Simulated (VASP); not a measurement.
# WS2 (P-6m2) in VASP: notebook

Runs on WS2. Level: PBEsol. Tasks: single point, relaxation of cell and atoms.

All numbers are computed with VASP 6.6.1; they aren't measurements. Logs are shortened: lines on timing, memory, paths and dates and some standing lists are left out, and cuts for length are marked.

### 1 The cell of the first run

It takes space group P-6m2 (No. 187, hexagonal). The conventional cell has a = 3.086 Å, b = 3.086 Å, c = 17.798 Å, α = 90.00°, β = 90.00°, γ = 120.00°. Within 3.1 Å of W (site symmetry -6m2) lie 6 S at 2.38 Å and 6 W at 3.09 Å. Within 3.1 Å of W (site symmetry 3m) lie 6 S at 2.38 Å and 6 W at 3.09 Å. S (site symmetry 3m) has 3 W at 2.38 Å and 8 S at 3.09 to 3.15 Å within 3.2 Å. Within 3.2 Å of S (site symmetry 3m) lie 3 W at 2.38 Å and 10 S at 3.09 to 3.15 Å. Within 3.2 Å of S (site symmetry 3m) lie 3 W at 2.38 Å and 10 S at 3.09 to 3.15 Å.

### 2 Single point, PBEsol

Input file INCAR:

```
SYSTEM = WS2
PREC = Accurate
ENCUT = 520
EDIFF = 1E-6
ISMEAR = 0
SIGMA = 0.02
LREAL = .FALSE.
LASPH = .TRUE.
NELM = 60
ALGO = Normal
ISIF = 2
LWAVE = .FALSE.
LCHARG = .TRUE.
GGA = PS
LELF = .TRUE.
LVHAR = .TRUE.
NBANDS = 49
```

Input file KPOINTS:

```
Automatic mesh
0
G
  12 12 2
  0 0 0
```

Input file POSCAR:

```
WS2
1.0
    3.0862791150      0.0000000000      0.0000000000
   -1.5431395575      2.6727961168      0.0000000000
    0.0000000000      0.0000000000     17.7979850136
W S
3 6
Direct
    0.6666666667      0.3333333333      0.6597259989
    0.3333333333      0.6666666667      0.9827448211
    0.3333333333      0.6666666667      0.3367071767
    0.6666666667      0.3333333333      1.0711194876
    0.6666666667      0.3333333333      0.4253157877
    0.3333333333      0.6666666667      0.7482820293
    0.6666666667      0.3333333333      0.8941362101
    0.6666666667      0.3333333333      0.2483325102
    0.3333333333      0.6666666667      0.5711699685
```

Potentials or basis: VASP PAW PBE potentials, release 64 (W_sv, S).

The run is started by

```console
$ cat potpaw_PBE.64/W_sv/POTCAR potpaw_PBE.64/S/POTCAR > POTCAR
$ mpirun -np 1 vasp_std > vasp.out
```

OUTCAR:

```text
SYSTEM = WS2
   PREC = Accurate
   ENCUT = 520
   EDIFF = 1E-6
   ISMEAR = 0
   LREAL = .FALSE.
   LASPH = .TRUE.
   NELM = 60
   ISIF = 2
   GGA = PS

 ion  position               nearest neighbor table
   1  0.667  0.333  0.660-   6 2.38   9 2.38   6 2.38   9 2.38   6 2.38   9 2.38
   2  0.333  0.667  0.983-   4 2.38   4 2.38   4 2.38   7 2.38   7 2.38   7 2.38
   3  0.333  0.667  0.337-   8 2.38   8 2.38   8 2.38   5 2.38   5 2.38   5 2.38
   4  0.667  0.333  0.071-   2 2.38   2 2.38   2 2.38
   5  0.667  0.333  0.425-   3 2.38   3 2.38   3 2.38
   6  0.333  0.667  0.748-   1 2.38   1 2.38   1 2.38
   7  0.667  0.333  0.894-   2 2.38   2 2.38   2 2.38
   8  0.667  0.333  0.248-   3 2.38   3 2.38   3 2.38
   9  0.333  0.667  0.571-   1 2.38   1 2.38   1 2.38

  LATTYP: Found a hexagonal cell.
 ALAT       =     3.0862791150
 C/A-ratio  =     5.7668099191

  Lattice vectors:

 A1 = (   3.0862791150,   0.0000000000,   0.0000000000)
 A2 = (  -1.5431395575,   2.6727961168,   0.0000000000)
 A3 = (   0.0000000000,   0.0000000000,  17.7979850136)

Analysis of symmetry for initial positions (statically):
=====================================================================
 Subroutine PRICEL returns:
 Original cell was already a primitive cell.

 Routine SETGRP: Setting up the symmetry group for a
 hexagonal supercell.

 Subroutine GETGRP returns: Found 12 space group operations
 (whereof  6 operations were pure point group operations)
 out of a pool of 24 trial point group operations.

The static configuration has the point symmetry C_3v.
 The point group associated with its full space group is D_3h.

Analysis of symmetry for dynamics (positions and initial velocities):
=====================================================================
 Subroutine PRICEL returns:
 Original cell was already a primitive cell.

 Routine SETGRP: Setting up the symmetry group for a
 hexagonal supercell.

 Subroutine GETGRP returns: Found 12 space group operations
 (whereof  6 operations were pure point group operations)
 out of a pool of 24 trial point group operations.

The dynamic configuration has the point symmetry C_3v.
 The point group associated with its full space group is D_3h.

 Subroutine INISYM returns: Found 12 space group operations
 (whereof  6 operations are pure point group operations),
 and found     1 'primitive' translations

----------------------------------------------------------------------------------------

                                     Primitive cell

  volume of cell :     146.8155

  direct lattice vectors                    reciprocal lattice vectors
     3.086279115  0.000000000  0.000000000     0.324014764  0.187070011  0.000000000
    -1.543139557  2.672796117  0.000000000     0.000000000  0.374140023  0.000000000
     0.000000000  0.000000000 17.797985014     0.000000000  0.000000000  0.056186136

  length of vectors
     3.086279115  3.086279115 17.797985014     0.374140023  0.374140023  0.056186136

  position of ions in fractional coordinates (direct lattice)
     0.666666667  0.333333333  0.659725999
     0.333333333  0.666666667  0.982744821
     0.333333333  0.666666667  0.336707177
     0.666666667  0.333333333  0.071119488
     0.666666667  0.333333333  0.425315788
     0.333333333  0.666666667  0.748282029
     0.666666667  0.333333333  0.894136210
     0.666666667  0.333333333  0.248332510
     0.333333333  0.666666667  0.571169969

  ion indices of the primitive-cell ions
   primitive index   ion index
                 1           1
                 2           2
                 3           3
                 4           4
                 5           5
                 6           6
                 7           7
                 8           8
                 9           9

----------------------------------------------------------------------------------------

 KPOINTS: Automatic mesh

Automatic generation of k-mesh.
 Grid dimensions read from file:
 generate k-points for:   12   12    2

 Generating k-lattice:

  Cartesian coordinates                     Fractional coordinates (reciprocal lattice)
     0.027001230  0.015589168  0.000000000     0.083333333  0.000000000  0.000000000
     0.000000000  0.031178335  0.000000000     0.000000000  0.083333333  0.000000000
     0.000000000  0.000000000  0.028093068     0.000000000  0.000000000  0.500000000

  Length of vectors
     0.031178335  0.031178335  0.028093068

  Shift w.r.t. Gamma in fractional coordinates (k-lattice)
     0.000000000  0.000000000  0.000000000

 Subroutine IBZKPT returns following result:
 ===========================================

 Found     38 irreducible k-points:

 Following reciprocal coordinates:
            Coordinates               Weight
  0.000000  0.000000  0.000000      1.000000
  0.083333 -0.000000  0.000000      6.000000
  0.166667 -0.000000  0.000000      6.000000
  0.250000 -0.000000  0.000000      6.000000
  0.333333 -0.000000  0.000000      6.000000
  0.416667 -0.000000  0.000000      6.000000
[... 16 lines left out ...]
  0.250000 -0.000000  0.500000      6.000000
  0.333333 -0.000000  0.500000      6.000000
 [... further k-points ...]
   k-points           NKPTS =     38   k-points in BZ     NKDIM =     38   number of bands    NBANDS=     49
   number of dos      NEDOS =    301   number of ions     NIONS =      9
   total plane-waves  NPLWV =  80640
   dimension x,y,z NGX =    24 NGY =   24 NGZ =  140
   dimension x,y,z NGXF=    48 NGYF=   48 NGZF=  280
   ions per type =               3   6
   NGX,Y,Z   is equivalent  to a cutoff of  12.93, 12.93, 13.08 a.u.
   NGXF,Y,Z  is equivalent  to a cutoff of  25.86, 25.86, 26.15 a.u.
 SYSTEM =  WS2
   PREC   = accura    normal or accurate (medium, high low for compatibility)
   ISTART =      0    job   : 0-new  1-cont  2-samecut
   ICHARG =      2    charge: 1-file 2-atom 10-const
   ISPIN  =      1    spin polarized calculation?
   LNONCOLLINEAR =      F non collinear calculations
   LSORBIT =      F    spin-orbit coupling
   LASPH  =      T    aspherical Exc in radial PAW
   ENCUT  =  520.0 eV  38.22 Ry    6.18 a.u.   5.74  5.74 33.09*2*pi/ulx,y,z
   NELM   =     60;   NELMIN=  2; NELMDL= -5     # of ELM steps
   EDIFF  = 0.1E-05   stopping-criterion for ELM
   LREAL  =      F    real-space projection
   EDIFFG = 0.1E-04   stopping-criterion for IOM
   NSW    =      0    number of steps for IOM
   IBRION =     -1    ionic relax: 0-MD 1-quasi-New 2-CG
   NFREE  =      0    steps in history (QN), initial steepest desc. (CG)
   ISIF   =      2    stress and relaxation
   ISYM   =      2    0-nonsym 1-usesym 2-fastsym
   POTIM  = 0.5000    time-step for ionic-motion
   TEBEG  =    0.0;   TEEND  =   0.0 temperature during run
   PSTRESS=    0.0 pullay stress
   NELECT =      78.0000    total number of electrons
   NUPDOWN=      -1.0000    fix difference up-down
   EMIN   =  10.00;   EMAX   =-10.00  energy-range for DOS
   EFERMI =   0.00;   METHOD = LEGACY
   ISMEAR =     0;   SIGMA  =   0.02  broadening in eV -4-tet -1-fermi 0-gaus
   EFERMI_NEDOS =   21; number of points for ismear=-14 and -15
   IALGO  =     38    algorithm
   IMIX   =      4    mixing-type and parameters
     AMIX     =   0.40;   BMIX     =  1.00
     AMIX_MAG =   1.60;   BMIX_MAG =  1.00
  volume/ion in A,a.u.               =      16.31       110.08
  Fermi-wavevector in a.u.,A,eV,Ry     =   1.325915  2.505616 23.919737  1.758051
  Thomas-Fermi vector in A             =   2.455341
   LORBIT       =      0    0 simple, 1 ext, 2 COOP (PROOUT), +10 PAW based schemes
   GGA     = PS    functional components
   LHFCALC =     F    Hartree Fock is set to
   AEXX    =    0.0000 exact exchange contribution
   IVDW    =     0    specifies the selected vdW correction
   LEPSILON=     F    determine dielectric tensor
   LRPA    =     F    only Hartree local field effects (RPA)
 non-spin polarized calculation
 Gauss-broadening in eV      SIGMA  =   0.02
  energy-cutoff  :      520.00
  volume of cell :      146.82
 maximum number of plane-waves:      3974
 NGX is ok and might be reduce to    24
   NGX = 11   NGY = 11   NGZ = 67

 number of electron      78.0000003 magnetization

 Free energy of the ion-electron system (eV)
  ---------------------------------------------------
  ext. energy  EPLUGINS =         0.00000000
  ---------------------------------------------------
  free energy    TOTEN  =       -75.39662617 eV

  energy without entropy =      -75.39662617  energy(sigma->0) =      -75.39662617

 E-fermi :   8.9288     XC(G=0): -11.5981

 val. band max:        8.6469314734   @ k =   0.0000   0.0000   0.5000
 cond. band min:       9.2452107082   @ k =   0.1667   0.1667   0.0000
 fundamental gap:      0.5982792348
 Fermi energy:         8.9287692932

 k-point     1 :       0.0000    0.0000    0.0000
  band No.  band energies     occupation
      1     -65.9824      2.00000
      2     -65.9820      2.00000
      3     -65.9820      2.00000
      4     -30.3223      2.00000
      5     -30.3223      2.00000
      6     -30.3171      2.00000
[... 41 lines left out ...]
     48      11.1824      0.00000
     49      11.1988      0.00000

 k-point     2 :       0.0833   -0.0000    0.0000
  band No.  band energies     occupation
      1     -65.9806      2.00000
      2     -65.9803      2.00000
      3     -65.9802      2.00000
      4     -30.3164      2.00000
      5     -30.3164      2.00000
      6     -30.3112      2.00000
[... 41 lines left out ...]
     48      11.0282      0.00000
     49      11.2169      0.00000

 k-point     3 :       0.1667   -0.0000    0.0000
  band No.  band energies     occupation
      1     -65.9758      2.00000
      2     -65.9754      2.00000
      3     -65.9754      2.00000
      4     -30.3003      2.00000
      5     -30.3003      2.00000
      6     -30.2951      2.00000
[... 1081 lines left out ...]
     48      11.7367      0.00000
     49      11.9704      0.00000

 k-point    24 :       0.3333   -0.0000    0.5000
  band No.  band energies     occupation
      1     -65.9626      2.00000
      2     -65.9622      2.00000
      3     -65.9622      2.00000
      4     -30.4050      2.00000
      5     -30.4016      2.00000
      6     -30.4016      2.00000
[... 41 lines left out ...]
     48      12.2035      0.00000
     49      12.2479      0.00000

 [... further k-points ...]

------------------------ aborting loop because EDIFF is reached ----------------------------------------

  FORCE on cell =-STRESS in cart. coord.  units (eV):
  Direction    XX          YY          ZZ          XY          YZ          ZX
  --------------------------------------------------------------------------------------
  -------------------------------------------------------------------------------------
  Total        7.4377446      7.4377446      7.5131400      0.0000000     -0.0000000     -0.0000000
  in kB       81.1670904     81.1670904     81.9898691      0.0000000     -0.0000000     -0.0000000
  external PRESSURE =      81.4413500 kB  Pullay stress =       0.0000000 kB

 VOLUME and BASIS-vectors are now :
 -----------------------------------------------------------------------------
  energy-cutoff  :      520.00
  volume of cell :      146.82
      direct lattice vectors                 reciprocal lattice vectors
     3.086279115  0.000000000  0.000000000     0.324014764  0.187070011  0.000000000
    -1.543139557  2.672796117  0.000000000     0.000000000  0.374140023  0.000000000
     0.000000000  0.000000000 17.797985014     0.000000000  0.000000000  0.056186136

 POSITION                                       TOTAL-FORCE (eV/Angst)
 -----------------------------------------------------------------------------------
      1.54314      0.89093     11.74179        -0.000000      0.000000     -0.000000
     -0.00000      1.78186     17.49088        -0.000000     -0.000000      0.003233
     -0.00000      1.78186      5.99271        -0.000000     -0.000000     -0.003233
      1.54314      0.89093      1.26578        -0.000000     -0.000000      0.024562
      1.54314      0.89093      7.56976         0.000000      0.000000      0.013929
     -0.00000      1.78186     13.31791         0.000000     -0.000000      0.014778
      1.54314      0.89093     15.91382         0.000000      0.000000     -0.013929
      1.54314      0.89093      4.41982        -0.000000     -0.000000     -0.024562
     -0.00000      1.78186     10.16567         0.000000     -0.000000     -0.014778
 -----------------------------------------------------------------------------------
    total drift:                               -0.000000     -0.000000     -0.000024

  FREE ENERGIE OF THE ION-ELECTRON SYSTEM (eV)
  ---------------------------------------------------
  free  energy   TOTEN  =       -75.3966261743 eV

  energy  without entropy=      -75.3966261743  energy(sigma->0) =      -75.39662617
```

It took 3.9 min on 1 thread of Intel Xeon 6975P-C (Granite Rapids), shared host; peak memory 0.37 GiB.

What came out:

| Property | Result |
| --- | --- |
| Free energy | -75.3966 eV |
| Pressure | 8.1 GPa |
| Largest force | 0.025 eV/Å |
| Band gap on the k mesh | 0.60 eV (least direct gap 2.05 eV) |

Forces on the atoms (eV/Å):
```
W    0.000  0.000  0.000
W    0.000  0.000  0.003
W    0.000  0.000 -0.003
S    0.000  0.000  0.025
S    0.000  0.000  0.014
S    0.000  0.000  0.015
S    0.000  0.000 -0.014
S    0.000  0.000 -0.025
S    0.000  0.000 -0.015
```

Caveat: the cell stands under pressure; the PAW data sets were made with another functional, which shifts forces and pressure a little; spin-orbit coupling is left out, which moves the levels of the heavy elements; this functional lacks dispersion, which binds layers or chains, so the pressure and a relaxed spacing across them are unreliable.

### 3 Relaxation of cell and atoms, PBEsol, target pressure 30 GPa, at which the enthalpy is minimised

This run uses another cell than the first one, of 14.25 Å³/atom.

Input file INCAR:

```
SYSTEM = WS2
ALGO     = Normal         ! electronic algorithm
EDIFF    = 1E-7           ! SCF threshold, eV
EDIFFG   = -0.008         ! ionic threshold
ENCUT    = 600            ! plane-wave cutoff, eV
GGA      = PS             ! functional
IBRION   = 2              ! ionic algorithm
ISIF     = 3              ! what is computed and relaxed
ISMEAR   = 0              ! smearing method
LASPH    = .True.         ! aspherical terms in the spheres
LCHARG   = .False.        ! write CHGCAR
LREAL    = .False.        ! projectors in reciprocal space
LWAVE    = .False.        ! write WAVECAR
NELM     = 100            ! most SCF steps
NSW      = 70             ! ionic steps
PREC     = Accurate       ! precision mode
PSTRESS  = 300.0        
SIGMA    = 0.02           ! smearing width, eV
```

Input file KPOINTS:

```
k-points
0
Gamma
  12 12 2
  0 0 0
```

Input file POSCAR:

```
WS2
1.0
    2.9633933349      0.0000000000      0.0000000000
   -1.4816966674      2.5663739094      0.0000000000
    0.0000000000      0.0000000000     16.8598793854
W S
3 6
Direct
    0.6666666667      0.3333333333      0.6597259989
    0.3333333333      0.6666666667      0.9829304094
    0.3333333333      0.6666666667      0.3365215884
    0.6666666667      0.3333333333      1.0739675499
    0.6666666667      0.3333333333      0.4279498784
    0.3333333333      0.6666666667      0.7510666378
    0.6666666667      0.3333333333      0.8915021194
    0.6666666667      0.3333333333      0.2454844479
    0.3333333333      0.6666666667      0.5683853600
```

Potentials or basis: VASP PAW PBE potentials, release 64 (W_sv, S).

The run is started by

```console
$ cat potpaw_PBE.64/W_sv/POTCAR potpaw_PBE.64/S/POTCAR > POTCAR
$ mpirun -np 1 vasp_std > vasp.out
```

Run time: 29 min. Hardware: 1 thread of Intel Xeon 6975P-C (Granite Rapids), shared host; peak memory 0.41 GiB.

The run converged. Its results:

```yaml
Free_energy: -73.3379 eV
Relaxed_volume: 14.23 Å³/atom
Relaxed_cell: a = 2.970 Å, b = 2.970 Å, c = 16.759 Å, α = 90.00°, β = 90.00°, γ = 120.00°
Space_group_after_relaxing_to_0.1_Å: P-6m2 (No. 187)
Energy_change_on_relaxing_the_run_minimises_the_enthalpy: -27.4 meV/atom
Ionic_steps: 18
Pressure_after_relaxing: 30.0 GPa
Largest_force_after_relaxing: 0.005 eV/Å
Band_gap_on_the_k_mesh: zero (bands 39 and 40 overlap by 0.08 eV)
```

Forces in eV/Å, atoms in the order of the input:
```
W    0.000  0.000  0.000
W    0.000  0.000 -0.005
W    0.000  0.000  0.005
S    0.000  0.000 -0.001
S    0.000  0.000  0.004
S    0.000  0.000  0.001
S    0.000  0.000 -0.004
S    0.000  0.000  0.001
S    0.000  0.000 -0.001
```

The path:
| step | energy change (eV) | largest force (eV/Å) | pressure (GPa) | volume (Å³) |
| --- | --- | --- | --- | --- |
| 1 | 0.0000 | 1.6570 | 38.44 | 128.22 |
| 2 | -1.2452 | 2.3795 | 0.27 | 142.66 |
| 3 | -0.8209 | 0.4211 | 26.74 | 131.60 |
| 4 | -0.7821 | 0.4878 | 27.39 | 131.39 |
| 5 | -0.3679 | 0.1783 | 29.78 | 128.77 |
| 6 | -0.1994 | 0.0633 | 30.70 | 127.84 |
| 7 | -0.2979 | 0.1536 | 28.79 | 128.34 |
| 8 | -0.2672 | 0.0888 | 29.43 | 128.17 |
| 9 | -0.1447 | 0.1073 | 31.35 | 127.53 |
| 10 | -0.2268 | 0.0244 | 30.09 | 127.95 |
| 11 | -0.2276 | 0.0257 | 30.08 | 127.95 |
| 12 | -0.2430 | 0.0141 | 29.96 | 128.03 |
| 13 | -0.2454 | 0.0123 | 29.95 | 128.04 |
| 14 | -0.2404 | 0.0173 | 30.08 | 128.02 |
| 15 | -0.2421 | 0.0111 | 30.04 | 128.03 |
| 16 | -0.2469 | 0.0099 | 30.00 | 128.05 |
| 17 | -0.2471 | 0.0099 | 30.00 | 128.05 |
| 18 | -0.2466 | 0.0048 | 29.98 | 128.05 |

Final structure:
```
W S
1.0
     2.97031    0.00000    0.00000
    -1.48516    2.57236    0.00000
     0.00000    0.00000   16.75897
W S
3 6
Direct
  0.66667 0.33333 0.65973
  0.33333 0.66667 0.98294
  0.33333 0.66667 0.33651
  0.66667 0.33333 0.07735
  0.66667 0.33333 0.43159
  0.33333 0.66667 0.75465
  0.66667 0.33333 0.88786
  0.66667 0.33333 0.24210
  0.33333 0.66667 0.56480
```

Levels at points of the mesh, in eV from the Fermi level:
| k point | band 37 | band 38 | band 39 | band 40 | band 41 | band 42 |
| --- | --- | --- | --- | --- | --- | --- |
| (0.00, 0.00, 0.00) | -1.15 | -0.12 | 0.03 | 1.88 | 1.88 | 2.13 |
| (0.50, 0.00, 0.00) | -1.92 | -1.70 | -1.61 | 1.69 | 2.76 | 2.76 |
| (0.00, 0.00, 0.50) | -0.92 | -0.28 | 0.09 | 1.91 | 1.91 | 2.09 |
| (0.50, 0.00, 0.50) | -2.11 | -1.60 | -1.59 | 1.84 | 2.34 | 2.76 |

Caveat: the cell is relaxed towards a set pressure, so the run minimises the enthalpy, not the energy; the PAW data sets were made with another functional, which shifts forces and pressure a little; spin-orbit coupling is left out, which moves the levels of the heavy elements.

The gap in the log of VASP goes by the Fermi energy; the results here count the filled bands.